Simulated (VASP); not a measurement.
A run of VASP 6.6.1 is set up as follows.

The input INCAR:

```
  PREC = Accurate
  ENCUT = 520
  EDIFF = 1E-7
  ISMEAR = 1
  SIGMA = 0.3
  LREAL = False
  LASPH = True
  NELM = 80
  ALGO = Normal
  ISIF = 2
  LWAVE = False
  LCHARG = False
  GGA = PE
  NBANDS = 11
```

File KPOINTS:

```
regular mesh
0
Gamma
  15 15 15
```

The input POSCAR:

```
Ni
1.0
    0.0000000000      1.7572466680      1.7572466680
    1.7572466680      0.0000000000      1.7572466680
    1.7572466680      1.7572466680      0.0000000000
Ni
1
Direct
    0.0000000000      0.0000000000      0.0000000000
```

Potentials or basis: VASP PAW PBE potentials, release 64 (Ni).

Launch:

```bash
$ cat potpaw_PBE.64/Ni/POTCAR > POTCAR
$ mpirun -np 1 vasp_std > vasp.out
```

(1) What does it give for the band gap on the k mesh?

(2) What does it give for the pressure?

Results:

(1) zero (band 5 reaches 9.38 eV, above the bottom of band 6 at 8.43 eV).

(2) -0.5 GPa.

Caveat: the run has no spin polarisation.

Timing: the PBE single point behind this took 18 s of wall time on one MPI rank of AMD EPYC 7R13. The host was shared, so the time is rough.
